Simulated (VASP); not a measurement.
Crystal: Ba2Mo.

```
CELL_PARAMETERS angstrom
5.83550 0.00000 0.00000
-2.91775 5.05369 0.00000
0.00000 0.00000 3.10558
ATOMIC_POSITIONS crystal
Ba 0.33333 0.66667 0.50000
Ba 0.66667 0.33333 0.50000
Mo 0.00000 0.00000 0.00000
```

* Program: VASP 6.6.1
* Task: relaxation of cell and atoms
* Functional: PBE
* Potentials or basis: VASP PAW PBE potentials, release 64 (Ba_sv, Mo_sv)
* Cutoff: 500 eV
* k mesh: 12 × 12 × 14
* Occupations: gaussian, width 0.1 eV
* Spin: no spin polarisation

At the start: pressure 1.6 GPa; volume 30.53 Å³/atom.

Q: Where does the relaxation end?

A: Over 4 steps the energy falls by 7.6 meV/atom and the volume is 31.91 Å³/atom (+4.5 %); space group P6/mmm (No. 191, to 0.1 Å) before and after.

Step by step:
```tsv
step	energy change (eV)	largest force (eV/Å)	pressure (GPa)	volume (Å³)
1	0.0000	0.0000	1.64	91.59
2	-0.0225	0.0000	-0.03	95.80
3	-0.0225	0.0000	-0.04	95.81
4	-0.0227	0.0000	-0.01	95.74
```

Final structure:
```cif
data_structure
_symmetry_space_group_name_H-M 'P 1'
_symmetry_Int_Tables_number 1
_cell_length_a 5.8985
_cell_length_b 5.8985
_cell_length_c 3.1773
_cell_angle_alpha 90.000
_cell_angle_beta 90.000
_cell_angle_gamma 120.000
_cell_volume 95.74
loop_
_atom_site_label
_atom_site_type_symbol
_atom_site_fract_x
_atom_site_fract_y
_atom_site_fract_z
_atom_site_occupancy
Ba1 Ba 0.33333 0.66667 0.50000 1
Ba2 Ba 0.66667 0.33333 0.50000 1
Mo1 Mo 0.00000 0.00000 0.00000 1
```

The PBE cell relaxation behind this (3 atoms in its input) took 19 min (wall time) on one MPI rank of Intel Xeon 8259CL. Launch command: `mpirun -np 1 vasp_std > vasp.out`. The host was shared with other jobs, which can slow a run.
